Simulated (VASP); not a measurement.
Here is a VASP 6.6.1 calculation.

The input INCAR:

```
SYSTEM = Sr
PREC = Accurate
ENCUT = 520
EDIFF = 1E-8
ISMEAR = -1
SIGMA = 0.08
LREAL = .False.
LASPH = .True.
NELM = 100
ALGO = Normal
ISIF = 2
LWAVE = .False.
LCHARG = .False.
GGA = PE
LEFG = .True.
NBANDS = 17
```

File KPOINTS:

```
Automatic mesh
0
Gamma
  11 11 11
  0 0 0
```

File POSCAR:

```
Sr
1.0
    0.0000000000      4.7734551148      4.8812596137
    4.7734551148      0.0000000000      4.8812596137
    4.7734551148      4.7734551148      0.0000000000
Sr
2
Direct
    0.0000000000      0.0000000000      0.0000000000
    0.2500000000      0.2500000000      0.2500000000
```

Potentials or basis: VASP PAW PBE potentials, release 64 (Sr_sv).

Command:

```console
$ cat potpaw_PBE.64/Sr_sv/POTCAR > POTCAR
$ mpirun -np 1 vasp_std > vasp.out
```

(1) Predict the band gap on the k mesh.

(2) Estimate the pressure.

Answers

(1) zero (band 10 reaches 0.33 eV, above the bottom of band 11 at -0.40 eV).

(2) 0.0 GPa.

Caveat: without QUAD_EFG the Cq values of the log hold for a quadrupole moment of 1 mb, not for the nuclei.

Time and hardware: the VASP run behind this (2 atoms in its input) needed 6.1 min of wall time on one MPI rank of Intel Xeon Platinum 8488C (Sapphire Rapids). The host was shared, so the time is rough.
